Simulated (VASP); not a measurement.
# Er4Se: relaxation of cell and atoms with PBE

The system is Er4Se.

```xyz
5
Lattice="3.4869 0.0000 0.0000 0.0000 3.4869 0.0000 0.0000 0.0000 11.9129" Properties=species:S:1:pos:R:3 pbc="T T T"
Er    1.7434    1.7434    7.6575
Er    1.7434    1.7434    4.2555
Er    0.0000    0.0000    1.7602
Er    0.0000    0.0000   10.1528
Se    1.7434    1.7434    0.0000
```

The cell was generated, and may not be a known phase.

```json
{
 "Program": "VASP 6.6.1",
 "Task": "relaxation of cell and atoms",
 "Functional": "PBE",
 "Potentials or basis": "VASP PAW PBE potentials, release 64 (Er_3, Se), 4f in core",
 "Cutoff": "500 eV",
 "k mesh": "6 × 6 × 2",
 "Occupations": "gaussian, width 0.1 eV",
 "Spin": "no spin polarisation",
 "Dipole correction": "no",
 "Further INCAR settings": "ALGO = Normal; EDIFF = 1e-07; IBRION = 2; EDIFFG = -0.04; NSW = 90; ISIF = 3"
}
```

```json
{"Relaxed volume": "29.34 Å³/atom", "Relaxed cell": "a = 3.521 Å, b = 3.521 Å, c = 11.832 Å, α = 90.00°, β = 90.00°, γ = 90.00°", "Space group after relaxing (to 0.1 Å)": "P4/mmm (No. 123)", "Energy gained by relaxing": "2.5 meV/atom", "Ionic steps": "5", "Pressure after relaxing": "0.0 GPa", "Largest force after relaxing": "0.034 eV/Å", "Band gap on the k mesh": "zero (bands 21 and 22 overlap by 0.37 eV)"}
```

Forces on the atoms (eV/Å):
```
Er   0.000  0.000  0.034
Er   0.000  0.000 -0.034
Er   0.000  0.000  0.000
Er   0.000  0.000  0.000
Se   0.000  0.000  0.000
```

Stress tensor (GPa, compression positive):
```
-0.01  0.00  0.00
 0.00 -0.01  0.00
 0.00  0.00  0.09
```

Step by step:
| step | energy change (eV) | largest force (eV/Å) | pressure (GPa) | volume (Å³) |
| --- | --- | --- | --- | --- |
| 1 | 0.0000 | 0.1576 | 0.58 | 144.84 |
| 2 | -0.0083 | 0.1159 | -0.16 | 147.04 |
| 3 | -0.0085 | 0.1184 | -0.28 | 147.41 |
| 4 | -0.0119 | 0.0675 | -0.10 | 146.99 |
| 5 | -0.0126 | 0.0343 | 0.02 | 146.72 |

Final structure:
```yaml
crystal:
  lattice:
    - [3.52144, 0.00000, 0.00000]
    - [0.00000, 3.52144, 0.00000]
    - [0.00000, 0.00000, 11.83158]
  atoms:
    - { symbol: Er, position: [0.50000, 0.50000, 0.64433] }
    - { symbol: Er, position: [0.50000, 0.50000, 0.35567] }
    - { symbol: Er, position: [0.00000, 0.00000, 0.14947] }
    - { symbol: Er, position: [0.00000, 0.00000, 0.85053] }
    - { symbol: Se, position: [0.50000, 0.50000, 0.00000] }
```

Levels at points of the mesh, in eV from the Fermi level:
```tsv
k point	band 17	band 18	band 19	band 20	band 21	band 22	band 23	band 24	band 25
(0.00, 0.00, 0.00)	-2.40	-2.40	-1.77	-0.85	-0.40	-0.30	0.56	0.93	1.18
(0.50, 0.00, 0.00)	-2.08	-1.75	-1.34	-0.92	-0.25	0.66	0.79	1.00	1.22
(0.50, 0.50, 0.00)	-1.50	-0.72	-0.70	-0.21	-0.21	0.07	0.07	0.51	1.95
(0.00, 0.00, 0.50)	-2.40	-2.40	-1.47	-0.80	-0.51	-0.03	0.63	0.86	0.95
(0.50, 0.00, 0.50)	-2.08	-1.83	-1.46	-0.57	-0.50	0.60	0.98	0.99	1.15
(0.50, 0.50, 0.50)	-1.24	-1.16	-0.33	-0.33	-0.28	0.28	0.28	0.68	0.82
```

It took 4.2 min on 1 thread of Intel(R) Xeon(R) 6975P-C (Granite Rapids), with other jobs on the host, peak memory 0.3 GiB.

Caveat: spin-orbit coupling is left out, which moves the levels of the heavy elements; the 4f electrons are frozen in the core, so they carry no moment and show no levels; the run has no spin polarisation. Spin polarisation is off, so any magnetic state and its effect on volume and gap are missing.
